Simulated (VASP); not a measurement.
**SiGe2N4: single point with r2SCAN**

Crystal: SiGe2N4.

```
CELL_PARAMETERS angstrom
7.93201 0.00000 0.01404
0.00000 3.01850 0.00000
-3.95383 0.00000 6.80812
ATOMIC_POSITIONS crystal
Si 0.40893 0.25000 0.17465
Si 0.59107 0.75000 0.82535
Ge 0.17738 0.75000 0.77211
Ge 0.23721 0.75000 0.40467
Ge 0.76279 0.25000 0.59533
Ge 0.82262 0.25000 0.22789
N 0.65818 0.25000 0.32857
N 0.34182 0.75000 0.67143
N 0.30564 0.25000 0.32314
N 0.34005 0.75000 0.04164
N 0.97148 0.75000 0.30014
N 0.02852 0.25000 0.69986
N 0.69436 0.75000 0.67686
N 0.65995 0.25000 0.95836
```

```
Program             : VASP 6.6.1
Task                : single point
Functional          : r2SCAN
Potentials or basis : VASP PAW PBE potentials, release 64 (Si, Ge_d, N)
Cutoff              : 520 eV
k mesh              : 4 × 8 × 4
Occupations         : fermi-dirac, width 0.02 eV
Spin                : no spin polarisation
```

```
Pressure               : 0.4 GPa
Largest force          : 0.067 eV/Å
Band gap on the k mesh : 3.46 eV (least direct gap 3.50 eV)
```

Forces on the atoms (eV/Å):
```
Si  -0.007  0.000  0.007
Si   0.007  0.000 -0.007
Ge   0.019  0.000  0.009
Ge  -0.005  0.000  0.007
Ge   0.005  0.000 -0.007
Ge  -0.019  0.000 -0.009
N   -0.038  0.000 -0.035
N    0.038  0.000  0.035
N    0.055  0.000 -0.039
N    0.006  0.000  0.050
N    0.011  0.000  0.008
N   -0.011  0.000 -0.008
N   -0.055  0.000  0.039
N   -0.006  0.000 -0.050
```

Levels at points of the mesh, in eV from the valence-band top:
```tsv
k point	band 49	band 50	band 51	band 52	band 53	band 54	band 55	band 56
(0.00, 0.00, 0.00)	-0.86	-0.42	-0.29	-0.05	3.46	4.32	4.51	4.85
(0.50, 0.00, 0.00)	-1.13	-0.66	-0.17	-0.09	4.24	4.68	4.80	4.83
(0.00, 0.50, 0.00)	-1.35	-1.35	-1.17	-1.17	4.83	4.83	5.21	5.21
(0.50, 0.50, 0.00)	-1.26	-1.26	-1.02	-1.02	5.08	5.08	5.66	5.66
(0.00, 0.00, 0.50)	-1.06	-0.60	-0.21	-0.08	3.93	4.53	4.95	5.08
(0.50, 0.00, 0.50)	-1.30	-0.53	-0.13	-0.13	4.58	4.61	4.84	4.98
(0.00, 0.50, 0.50)	-1.31	-1.31	-0.85	-0.85	4.53	4.53	6.01	6.01
(0.50, 0.50, 0.50)	-1.25	-1.25	-0.92	-0.92	4.67	4.67	5.70	5.70
```

Wall time 39 min on 1 thread of Oxide Virtual Turin-like Processor, with other jobs on the host, peak memory 0.53 GiB.

Caveat: the PAW data sets were made with another functional, which shifts forces and pressure a little. A k mesh can miss the band edges.
